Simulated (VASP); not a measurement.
Write the native input for VASP 6.6.1 that does the following.

```
Task                   : relaxation of shape and atoms at fixed volume
Functional             : LDA
Potentials or basis    : VASP PAW LDA potentials, release 64 (Mn_pv, As)
Cutoff                 : 500 eV
k mesh                 : 8 × 8 × 4
Occupations            : gaussian, width 0.05 eV
Spin                   : collinear spin, antiferromagnetic start
Starting moments       : [1.96, -1.96, 0.0, 0.0] μB
Dipole correction      : no
Further INCAR settings : ALGO = Normal; EDIFF = 1e-07; IBRION = 2; EDIFFG = -0.01; NSW = 60; ISIF = 4
```

The structure of MnAs lies in POSCAR:

```
MnAs
1.0
    3.3695908019      0.0000000000      0.0000000000
   -1.6847954010      2.9181512348      0.0000000000
    0.0000000000      0.0000000000      5.5507819519
Mn As
2 2
Direct
    0.0000000000      0.0000000000      0.0000000000
    0.0000000000      0.0000000000      0.5000000000
    0.3333333333      0.6666666667      0.2500056603
    0.6666666667      0.3333333333      0.7499943397
```

One way to write it, as run:

INCAR

```
ALGO     = Normal         # electronic algorithm
EDIFF    = 1E-7           # SCF threshold, eV
EDIFFG   = -0.01          # ionic threshold
ENCUT    = 500            # plane-wave cutoff, eV
GGA_COMPAT= False        
IBRION   = 2              # ionic algorithm
ISIF     = 4              # what is computed and relaxed
ISMEAR   = 0              # smearing method
ISPIN    = 2              # spin polarisation
LASPH    = True           # aspherical terms in the spheres
LCHARG   = False          # write CHGCAR
LMAXMIX  = 4              # l up to which the mixer works
LORBIT   = 11             # projections on sites
LREAL    = False          # projectors in reciprocal space
LWAVE    = False          # write WAVECAR
MAGMOM   = 1.96 -1.96 0 0 # initial moments
NELM     = 200            # most SCF steps
NELMIN   = 4            
NSW      = 60             # ionic steps
PREC     = Accurate       # precision mode
SIGMA    = 0.05           # smearing width, eV
```

KPOINTS

```
k-points
0
Gamma
  8 8 4
```

Potentials or basis: VASP PAW LDA potentials, release 64 (Mn_pv, As).

Command:

```sh
$ cat potpaw_LDA.64/Mn_pv/POTCAR potpaw_LDA.64/As/POTCAR > POTCAR
$ mpirun -np 1 vasp_std > vasp.out
```

It gave:

```
Pressure after relaxing                               : -0.1 GPa
Band gap on the k mesh                                : zero (filled and empty bands overlap)
Net moment                                            : 0.00 μB per cell
Site moments                                          : Mn +1.73, -1.73; As -0.00 μB
Valence electrons inside the program's atomic spheres : Mn 11.97; As 2.92
```

Caveat: the antiferromagnetic order is the one typed at the start, and another may lie lower.

It took 2.7 min on 1 thread of Intel Xeon 8259CL (shared host), peak memory 0.2 GiB.
